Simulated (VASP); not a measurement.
# Sn (Fd-3m) in VASP: a series of runs

Sn is run at these levels: r2SCAN; tasks: single point.

Program: VASP 6.6.1. These are calculated values, not measurements. Logs are shortened: lines on timing, memory, paths and dates and some standing lists are left out, and cuts for length are marked.

## 1. The cell of the first run

Symmetry: Fd-3m, No. 227, cubic system. The conventional cell has a = 6.568 Å, b = 6.568 Å, c = 6.568 Å, α = 90.00°, β = 90.00°, γ = 90.00°. Within 3.7 Å of Sn (site symmetry -43m) lie 4 Sn at 2.84 Å.

This isn't the form of Sn at room conditions, which is tetragonal (white tin).

## 2. Single point, r2SCAN

File POSCAR:

```
Sn
1.0
    0.0000000000      3.2840539893      3.2840539893
    3.2840539893      0.0000000000      3.2840539893
    3.2840539893      3.2840539893      0.0000000000
Sn
2
Direct
    0.5000000000      0.5000000000      0.5000000000
    0.7500000000      0.7500000000      0.7500000000
```

File INCAR.step1:

```
PREC     = Accurate       # precision mode
ENCUT    = 520            # plane-wave cutoff, eV
ISMEAR   = 0              # smearing method
SIGMA    = 0.01           # smearing width, eV
LREAL    = F              # projectors in reciprocal space
LASPH    = T              # aspherical terms in the spheres
NELM     = 80             # most SCF steps
NBANDS   = 21             # bands
GGA      = PE             # functional
ALGO     = Normal         # electronic algorithm
EDIFF    = 1E-4           # SCF threshold, eV
LWAVE    = T              # write WAVECAR
LCHARG   = F              # write CHGCAR
```

File INCAR.step2:

```
PREC     = Accurate       # precision mode
ENCUT    = 520            # plane-wave cutoff, eV
EDIFF    = 1E-6           # SCF threshold, eV
ISMEAR   = 0              # smearing method
SIGMA    = 0.01           # smearing width, eV
LREAL    = F              # projectors in reciprocal space
LASPH    = T              # aspherical terms in the spheres
NELM     = 80             # most SCF steps
ALGO     = Normal         # electronic algorithm
ISIF     = 2              # what is computed and relaxed
LWAVE    = F              # write WAVECAR
LCHARG   = T              # write CHGCAR
METAGGA  = R2SCAN         # meta-GGA
LMIXTAU  = T            
LELF     = T              # ELF
LVHAR    = T            
NBANDS   = 21             # bands
ISTART   = 1
```

File KPOINTS:

```
regular mesh
0
Gamma
  8 8 8
```

Potentials or basis: VASP PAW PBE potentials, release 64 (Sn_d).

The run is started by

```bash
cat potpaw_PBE.64/Sn_d/POTCAR > POTCAR
cp INCAR.step1 INCAR
mpirun -np 1 vasp_std > vasp.out
cp INCAR.step2 INCAR
mpirun -np 1 vasp_std > vasp.out
```

OUTCAR:

```text
PREC = Accurate
   ENCUT = 520
   EDIFF = 1E-6
   ISMEAR = 0
   LREAL = F
   LASPH = T
   NELM = 80
   ISIF = 2
   METAGGA = R2SCAN
   ISTART = 1

 ion  position               nearest neighbor table
   1  0.500  0.500  0.500-   2 2.84   2 2.84   2 2.84   2 2.84
   2  0.750  0.750  0.750-   1 2.84   1 2.84   1 2.84   1 2.84

  LATTYP: Found a face centered cubic cell.
 ALAT       =     6.5681079786

  Lattice vectors:

 A1 = (   0.0000000000,   3.2840539893,   3.2840539893)
 A2 = (   3.2840539893,   0.0000000000,   3.2840539893)
 A3 = (   3.2840539893,   3.2840539893,   0.0000000000)

Analysis of symmetry for initial positions (statically):
=====================================================================
 Subroutine PRICEL returns:
 Original cell was already a primitive cell.

 Routine SETGRP: Setting up the symmetry group for a
 face centered cubic supercell.

 Subroutine GETGRP returns: Found 48 space group operations
 (whereof 24 operations were pure point group operations)
 out of a pool of 48 trial point group operations.

The static configuration has the point symmetry T_d .
 The point group associated with its full space group is O_h .

Analysis of symmetry for dynamics (positions and initial velocities):
=====================================================================
 Subroutine PRICEL returns:
 Original cell was already a primitive cell.

 Routine SETGRP: Setting up the symmetry group for a
 face centered cubic supercell.

 Subroutine GETGRP returns: Found 48 space group operations
 (whereof 24 operations were pure point group operations)
 out of a pool of 48 trial point group operations.

The dynamic configuration has the point symmetry T_d .
 The point group associated with its full space group is O_h .

 Subroutine INISYM returns: Found 48 space group operations
 (whereof 24 operations are pure point group operations),
 and found     1 'primitive' translations

----------------------------------------------------------------------------------------

                                     Primitive cell

  volume of cell :      70.8371

  direct lattice vectors                    reciprocal lattice vectors
     0.000000000  3.284053989  3.284053989    -0.152250847  0.152250847  0.152250847
[... 73 lines left out ...]
   ions per type =               2
   NGX,Y,Z   is equivalent  to a cutoff of  12.89, 12.89, 12.89 a.u.
   NGXF,Y,Z  is equivalent  to a cutoff of  25.77, 25.77, 25.77 a.u.
 SYSTEM =  unknown system
   PREC   = accura    normal or accurate (medium, high low for compatibility)
   ISTART =      1    job   : 0-new  1-cont  2-samecut
   ICHARG =      0    charge: 1-file 2-atom 10-const
   ISPIN  =      1    spin polarized calculation?
   LNONCOLLINEAR =      F non collinear calculations
   LSORBIT =      F    spin-orbit coupling
   LASPH  =      T    aspherical Exc in radial PAW
   ENCUT  =  520.0 eV  38.22 Ry    6.18 a.u.   8.64  8.64  8.64*2*pi/ulx,y,z
   NELM   =     80;   NELMIN=  2; NELMDL=  0     # of ELM steps
   EDIFF  = 0.1E-05   stopping-criterion for ELM
   LREAL  =      F    real-space projection
   EDIFFG = 0.1E-04   stopping-criterion for IOM
   NSW    =      0    number of steps for IOM
   IBRION =     -1    ionic relax: 0-MD 1-quasi-New 2-CG
   NFREE  =      0    steps in history (QN), initial steepest desc. (CG)
   ISIF   =      2    stress and relaxation
   ISYM   =      2    0-nonsym 1-usesym 2-fastsym
   POTIM  = 0.5000    time-step for ionic-motion
   TEBEG  =    0.0;   TEEND  =   0.0 temperature during run
   PSTRESS=    0.0 pullay stress
   NELECT =      28.0000    total number of electrons
   NUPDOWN=      -1.0000    fix difference up-down
   EMIN   =  10.00;   EMAX   =-10.00  energy-range for DOS
   EFERMI =   0.00;   METHOD = LEGACY
   ISMEAR =     0;   SIGMA  =   0.01  broadening in eV -4-tet -1-fermi 0-gaus
   EFERMI_NEDOS =   21; number of points for ismear=-14 and -15
   IALGO  =     38    algorithm
   IMIX   =      4    mixing-type and parameters
     AMIX     =   0.40;   BMIX     =  1.00
     AMIX_MAG =   1.60;   BMIX_MAG =  1.00
  volume/ion in A,a.u.               =      35.42       239.02
  Fermi-wavevector in a.u.,A,eV,Ry     =   1.201454  2.270419 19.639904  1.443492
  Thomas-Fermi vector in A             =   2.337263
   LORBIT       =      0    0 simple, 1 ext, 2 COOP (PROOUT), +10 PAW based schemes
   METAGGA = R2SCAN    functional components
   LHFCALC =     F    Hartree Fock is set to
   AEXX    =    0.0000 exact exchange contribution
   IVDW    =     0    specifies the selected vdW correction
   LEPSILON=     F    determine dielectric tensor
   LRPA    =     F    only Hartree local field effects (RPA)
 non-spin polarized calculation
 Gauss-broadening in eV      SIGMA  =   0.01
  energy-cutoff  :      520.00
  volume of cell :       70.84
 maximum number of plane-waves:      1924
   NGX = 17   NGY = 17   NGZ = 17

 number of electron      27.9999984 magnetization

 Free energy of the ion-electron system (eV)
  ---------------------------------------------------
  ext. energy  EPLUGINS =         0.00000000
  ---------------------------------------------------
  free energy    TOTEN  =       -49.48778592 eV

  energy without entropy =      -49.48775579  energy(sigma->0) =      -49.48777085

 E-fermi :   5.2103     XC(G=0):  -9.4208

 val. band max:        5.2072956394   @ k =   0.0000   0.0000   0.0000
 cond. band min:       5.2650516964   @ k =   0.5000   0.0000   0.0000
 fundamental gap:      0.0577560570
 Fermi energy:         5.2103379124

 k-point     1 :       0.0000    0.0000    0.0000
  band No.  band energies     occupation
      1     -17.1311      2.00000
      2     -17.1311      2.00000
      3     -17.1311      2.00000
      4     -17.0695      2.00000
      5     -17.0695      2.00000
      6     -16.7750      2.00000
[... 565 lines left out ...]
     20      14.1314      0.00000
     21      14.5988      0.00000

 [... further k-points ...]
[... 5 lines left out ...]
  --------------------------------------------------------------------------------------
  -------------------------------------------------------------------------------------
  Total       -0.0318373     -0.0318373     -0.0318373     -0.0000000     -0.0000000      0.0000000
  in kB       -0.7200877     -0.7200877     -0.7200877     -0.0000000     -0.0000000      0.0000000
  external PRESSURE =      -0.7200877 kB  Pullay stress =       0.0000000 kB

 VOLUME and BASIS-vectors are now :
 -----------------------------------------------------------------------------
  energy-cutoff  :      520.00
  volume of cell :       70.84
      direct lattice vectors                 reciprocal lattice vectors
     0.000000000  3.284053989  3.284053989    -0.152250847  0.152250847  0.152250847
     3.284053989  0.000000000  3.284053989     0.152250847 -0.152250847  0.152250847
     3.284053989  3.284053989  0.000000000     0.152250847  0.152250847 -0.152250847

 POSITION                                       TOTAL-FORCE (eV/Angst)
 -----------------------------------------------------------------------------------
      3.28405      3.28405      3.28405        -0.000000     -0.000000     -0.000000
      4.92608      4.92608      4.92608         0.000000      0.000000      0.000000
 -----------------------------------------------------------------------------------
    total drift:                                0.000000      0.000000      0.000000

  FREE ENERGIE OF THE ION-ELECTRON SYSTEM (eV)
  ---------------------------------------------------
  free  energy   TOTEN  =       -49.4877859177 eV

  energy  without entropy=      -49.4877557884  energy(sigma->0) =      -49.48777085
```

OUTCAR.step1:

```text
PREC = Accurate
   ENCUT = 520
   ISMEAR = 0
   LREAL = F
   LASPH = T
[... 798 lines left out ...]
 -----------------------------------------------------------------------------------
      3.28405      3.28405      3.28405         0.000000      0.000000      0.000000
      4.92608      4.92608      4.92608        -0.000000     -0.000000     -0.000000
 -----------------------------------------------------------------------------------
    total drift:                                0.000000      0.000000      0.000000

  FREE ENERGIE OF THE ION-ELECTRON SYSTEM (eV)
  ---------------------------------------------------
  free  energy   TOTEN  =        -7.6710194437 eV

  energy  without entropy=       -7.6709753664  energy(sigma->0) =       -7.67099741
```

Run time: 2.2 min. Hardware: 1 thread of Intel Xeon 8481C, shared host; peak memory 0.22 GiB.

Results:

* Free energy: -49.4878 eV
* Pressure: -0.1 GPa
* Band gap on the k mesh: zero (filled and empty bands touch)

Caveat: the PAW data sets were made with another functional, which shifts forces and pressure a little; spin-orbit coupling is left out, which moves the levels of the heavy elements.

## 3. Single point, r2SCAN

POSCAR is that of step 2.

Edit INCAR.step1 of step 2 so:

```diff
@@ -3,6 +3,6 @@
 ISMEAR   = 0              # smearing method
-SIGMA    = 0.01           # smearing width, eV
+SIGMA    = 0.2            # smearing width, eV
 LREAL    = F              # projectors in reciprocal space
 LASPH    = T              # aspherical terms in the spheres
-NELM     = 80             # most SCF steps
+NELM     = 100            # most SCF steps
 NBANDS   = 21             # bands
```

File INCAR.step2:

```
PREC     = Accurate       # precision mode
ENCUT    = 520            # plane-wave cutoff, eV
EDIFF    = 1E-6           # SCF threshold, eV
ISMEAR   = 0              # smearing method
SIGMA    = 0.2            # smearing width, eV
LREAL    = F              # projectors in reciprocal space
LASPH    = T              # aspherical terms in the spheres
NELM     = 100            # most SCF steps
ALGO     = Normal         # electronic algorithm
ISIF     = 2              # what is computed and relaxed
LWAVE    = F              # write WAVECAR
LCHARG   = F              # write CHGCAR
METAGGA  = R2SCAN         # meta-GGA
LMIXTAU  = T            
NBANDS   = 21             # bands
ISTART   = 1
```

KPOINTS is that of step 2.

Potentials or basis: VASP PAW PBE potentials, release 64 (Sn_d).

The run is started by

```bash
cat potpaw_PBE.64/Sn_d/POTCAR > POTCAR
cp INCAR.step1 INCAR
mpirun -np 1 vasp_std > vasp.out
cp INCAR.step2 INCAR
mpirun -np 1 vasp_std > vasp.out
```

Wall time 73 s (1 thread of Intel Xeon 8481C, shared host); peak memory 0.23 GiB.

The run converged. Its results:

* Free energy: -49.4892 eV
* Pressure: 0.0 GPa
* Band gap on the k mesh: zero (filled and empty bands touch)

Levels at points of the mesh, in eV from the Fermi level:
```
           k point  band 11  band 12  band 13  band 14  band 15  band 16  band 17  band 18
(0.00, 0.00, 0.00)   -10.85    -0.59     0.04     0.04     0.04     2.25     2.25     2.25
(0.50, 0.00, 0.00)    -9.21    -6.42    -1.18    -1.18     0.10     3.39     3.39     6.00
(0.50, 0.50, 0.00)    -7.70    -7.70    -2.52    -2.52     0.99     0.99     7.96     7.96
```

Caveat: the PAW data sets were made with another functional, which shifts forces and pressure a little; spin-orbit coupling is left out, which moves the levels of the heavy elements.

## 4. Single point, r2SCAN

POSCAR is that of step 3.

File INCAR.step1:

```
PREC = Accurate
ENCUT = 520
ISMEAR = 0
SIGMA = 0.1
LREAL = False
LASPH = True
NELM = 100
NBANDS = 21
GGA = PE
ALGO = Normal
EDIFF = 1E-4
LWAVE = True
LCHARG = False
```

File INCAR.step2:

```
PREC = Accurate
ENCUT = 520
EDIFF = 1E-6
ISMEAR = 0
SIGMA = 0.1
LREAL = False
LASPH = True
NELM = 100
ALGO = Normal
ISIF = 2
LWAVE = False
LCHARG = False
METAGGA = R2SCAN
LMIXTAU = True
NBANDS = 21
ISTART = 1
```

File KPOINTS:

```
Automatic mesh
0
Gamma
  8 8 8
```

The run is started by

```bash
cat potpaw_PBE.64/Sn_d/POTCAR > POTCAR
cp INCAR.step1 INCAR
mpirun -np 1 vasp_std > vasp.out
cp INCAR.step2 INCAR
mpirun -np 1 vasp_std > vasp.out
```

Wall time 55 s (1 thread of Intel Xeon 8481C, shared host); peak memory 0.22 GiB.

Results (log left out):

- Free energy: -49.4882 eV
- Pressure: -0.1 GPa
- Band gap on the k mesh: zero (filled and empty bands touch)

Levels at points of the mesh, in eV from the Fermi level:
| k point | band 12 | band 13 | band 14 | band 15 | band 16 | band 17 |
| --- | --- | --- | --- | --- | --- | --- |
| (0.00, 0.00, 0.00) | -0.61 | 0.01 | 0.01 | 0.01 | 2.23 | 2.23 |
| (0.50, 0.00, 0.00) | -6.45 | -1.20 | -1.20 | 0.07 | 3.36 | 3.36 |
| (0.50, 0.50, 0.00) | -7.73 | -2.55 | -2.55 | 0.96 | 0.96 | 7.93 |

Caveat: the PAW data sets were made with another functional, which shifts forces and pressure a little; spin-orbit coupling is left out, which moves the levels of the heavy elements.

## 5. Single point, r2SCAN

POSCAR is that of step 4.

File INCAR.step1:

```
ALGO = Normal
EDIFF = 1E-4
ENCUT = 520
GGA = PE
ISMEAR = 1
LASPH = T
LCHARG = F
LREAL = F
LWAVE = T
NBANDS = 21
NELM = 80
PREC = Accurate
SIGMA = 0.1
```

File INCAR.step2:

```
ALGO = Normal
EDIFF = 1E-6
ENCUT = 520
ISIF = 2
ISMEAR = 1
ISTART = 1
LASPH = T
LCHARG = F
LMIXTAU = T
LREAL = F
LWAVE = F
METAGGA = R2SCAN
NBANDS = 21
NELM = 80
PREC = Accurate
SIGMA = 0.1
```

File KPOINTS:

```
k-points
0
Gamma
  8 8 8
```

The run is started by

```bash
cat potpaw_PBE.64/Sn_d/POTCAR > POTCAR
cp INCAR.step1 INCAR
mpirun -np 1 vasp_std > vasp.out
cp INCAR.step2 INCAR
mpirun -np 1 vasp_std > vasp.out
```

Run time: 98 s. Hardware: 1 thread of Intel Xeon Platinum 8259CL at 2.50GHz (Skylake/Cascade Lake), shared host; peak memory 0.22 GiB.

It converged, with:

- Free energy: -49.4879 eV
- Pressure: -0.1 GPa
- Band gap on the k mesh: zero (filled and empty bands touch)

Levels at points of the mesh, in eV from the Fermi level:
```
           k point  band 12  band 13  band 14  band 15  band 16  band 17
(0.00, 0.00, 0.00)    -0.64    -0.01    -0.01    -0.01     2.21     2.21
(0.50, 0.00, 0.00)    -6.47    -1.23    -1.23     0.05     3.34     3.34
(0.50, 0.50, 0.00)    -7.75    -2.57    -2.57     0.94     0.94     7.91
```

Caveat: the PAW data sets were made with another functional, which shifts forces and pressure a little; spin-orbit coupling is left out, which moves the levels of the heavy elements.

## 6. Overview

| smearing | gap on the mesh (eV) | pressure (GPa) |
| --- | --- | --- |
| gaussian 0.01 eV | none | -0.1 |
| gaussian 0.2 eV | none | 0.0 |
| gaussian 0.1 eV | none | -0.1 |
| methfessel-paxton 0.1 eV | none | -0.1 |

Alike in all rows: task single point; level r2SCAN; potentials or basis VASP PAW PBE potentials, release 64 (Sn_d); no spin polarisation; cell as given; k mesh 8 × 8 × 8; cutoff (eV) 520.

Caveats: the PAW data sets were made with another functional, which shifts forces and pressure a little; spin-orbit coupling is left out, which moves the levels of the heavy elements.

Absolute energies hang on the potentials; compare differences alone.

The gap in the log of VASP goes by the Fermi energy; the results here count the filled bands.